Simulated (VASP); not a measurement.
Write the native input for VASP 6.6.1 that does the following.

- Task: single point
- Functional: PBE
- Potentials or basis: VASP PAW PBE potentials, release 64 (Si, Zr_sv, C)
- Cutoff: 520 eV
- k mesh: 1 × 1 × 1
- Occupations: fermi-dirac, width 0.01 eV
- Spin: no spin polarisation
- Dipole correction: no
- Further INCAR settings: LREAL = Auto; ALGO = Normal; EDIFF = 1e-06; NBANDS = 87

The structure of ZrSi15C15 (a cell with a defect) lies in POSCAR:

```
ZrSi15C15
1.0
    6.1879230300      0.0000000600      0.0000000000
   -3.0939615600      5.3588985100      0.0000000000
    0.0000000000      0.0000000000     10.1287833600
Si Zr C
15 1 15
Direct
    0.3345005342      0.1691254235      0.9394025582
    0.0030054547      0.0053690138      0.6898096002
    0.0001958029     -0.0002192615      0.1872201164
    0.3347816026      0.6689326124      0.9386183574
    0.2034629821      0.7896165564      0.4264016562
   -0.0021586563      0.5062995679      0.6937644681
    0.0010023439      0.4982467936      0.1859342759
    0.8352517387      0.1691276571      0.9394046315
    0.6681950487      0.3357428689      0.4378424182
    0.5042322084      0.0078275358      0.6908480270
    0.5014831516      0.0023549559      0.1869214626
    0.8355630339      0.6704982270      0.9397674589
    0.5867869123      0.7896117004      0.4263936592
    0.5090944930      0.5062999354      0.6937642706
    0.4978657473      0.4982359649      0.1859299319
    0.1573780077      0.3140992477      0.4526848721
    0.3378965567      0.1726110278      0.7512797667
    0.1649202169      0.3292172798      0.2342821359
    0.0004419570      0.0002636736     -0.0006686884
    0.3360013295      0.6713681875      0.7467773504
    0.1678859592      0.8333996215      0.2468770346
   -0.0211284076      0.5088631547      0.5083293637
    0.0016836656      0.5038098771     -0.0021323390
    0.8353516884      0.1726136347      0.7512804578
    0.6682829319      0.3359305940      0.2486087332
    0.5081101558      0.0155798751      0.5029816335
    0.5007427474      0.0008650975     -0.0012657986
    0.8379253079      0.6752159876      0.7534168447
    0.6661136445      0.8333865535      0.2468670630
    0.5306493963      0.5088730386      0.5083289687
    0.5027540318      0.5038059528     -0.0021347085
```

These files were run (other wordings do the same):

INCAR

```
SYSTEM = ZrSi15C15
PREC = Accurate
ENCUT = 520
EDIFF = 1E-6
ISMEAR = -1
SIGMA = 0.01
LREAL = Auto
LASPH = .True.
NELM = 120
ALGO = Normal
ISIF = 2
LWAVE = .False.
LCHARG = .False.
GGA = PE
NBANDS = 87
GGA_COMPAT = .False.
```

KPOINTS

```
Automatic mesh
0
Gamma
  1 1 1
  0 0 0
```

Potentials or basis: VASP PAW PBE potentials, release 64 (Si, Zr_sv, C).

Command:

```bash
$ cat potpaw_PBE.64/Si/POTCAR potpaw_PBE.64/Zr_sv/POTCAR potpaw_PBE.64/C/POTCAR > POTCAR
$ mpirun -np 1 vasp_gam > vasp.out
```

Results of the run:

```yaml
Pressure: 8.6 GPa
Largest_force: 0.025 eV/Å
Band_gap_on_the_k_mesh: 1.26 eV
```

Caveat: the k points lie up to 1.17 Å⁻¹ apart.

It took 2.4 min on 1 thread of Intel Xeon 8259CL, with other jobs on the host, peak memory 0.41 GiB.
